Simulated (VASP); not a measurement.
Write the native input for VASP 6.6.1 that does the following.

```yaml
Task: relaxation of the atoms
Functional: PBE
Potentials_or_basis: VASP PAW PBE potentials, release 64 (Al, Si)
Cutoff: 450 eV
k_mesh: 9 × 9 × 1
Occupations: gaussian, width 0.1 eV
Spin: no spin polarisation
Dipole_correction: yes
Atoms_held_fixed_from_0: "[0, 1, 2, 3]"
Further_INCAR_settings: ALGO = Normal; EDIFF = 1e-07; NELMDL = -8; IBRION = 2; EDIFFG = -0.025; NSW = 36
```

The structure of Al3Si lies in POSCAR:

```
Al3Si
1.0
    2.8567582918      0.0000000000      0.0000000000
   -1.4283791459      2.4740252532      0.0000000000
    0.0000000000      0.0000000000     20.1013782055
Al Si
3 1
Selective dynamics
Direct
    0.6666666667      0.3333333333      0.1989913308  F F F
    0.3333333333      0.6666666667      0.3134471548  F F F
    0.0000000000      0.0000000000      0.4278999240  F F F
    0.1666666667      0.6666666667      0.5368488154  F F T
```

These files were run (other wordings do the same):

INCAR

```
SYSTEM = Al3Si
ALGO = Normal
DIPOL = 0.5 0.5 0.369
EDIFF = 1E-7
EDIFFG = -0.025
ENCUT = 450
GGA = PE
GGA_COMPAT = .False.
IBRION = 2
IDIPOL = 3
ISIF = 2
ISMEAR = 0
LASPH = .True.
LCHARG = .False.
LDIPOL = .True.
LREAL = .False.
LWAVE = .False.
NELM = 120
NELMDL = -8
NELMIN = 4
NSW = 36
PREC = Accurate
SIGMA = 0.1
```

KPOINTS

```
k-points
0
Gamma
  9 9 1
  0 0 0
```

Potentials or basis: VASP PAW PBE potentials, release 64 (Al, Si).

The run is started by

```console
$ cat potpaw_PBE.64/Al/POTCAR potpaw_PBE.64/Si/POTCAR > POTCAR
$ mpirun -np 1 vasp_std > vasp.out
```

It gave:

The energy gained by relaxing is 0.8 meV/atom and the ionic steps are 3.

It took 65 s on 1 thread of Intel(R) Xeon(R) 6975P-C (Granite Rapids), on a shared host, peak memory 0.24 GiB.
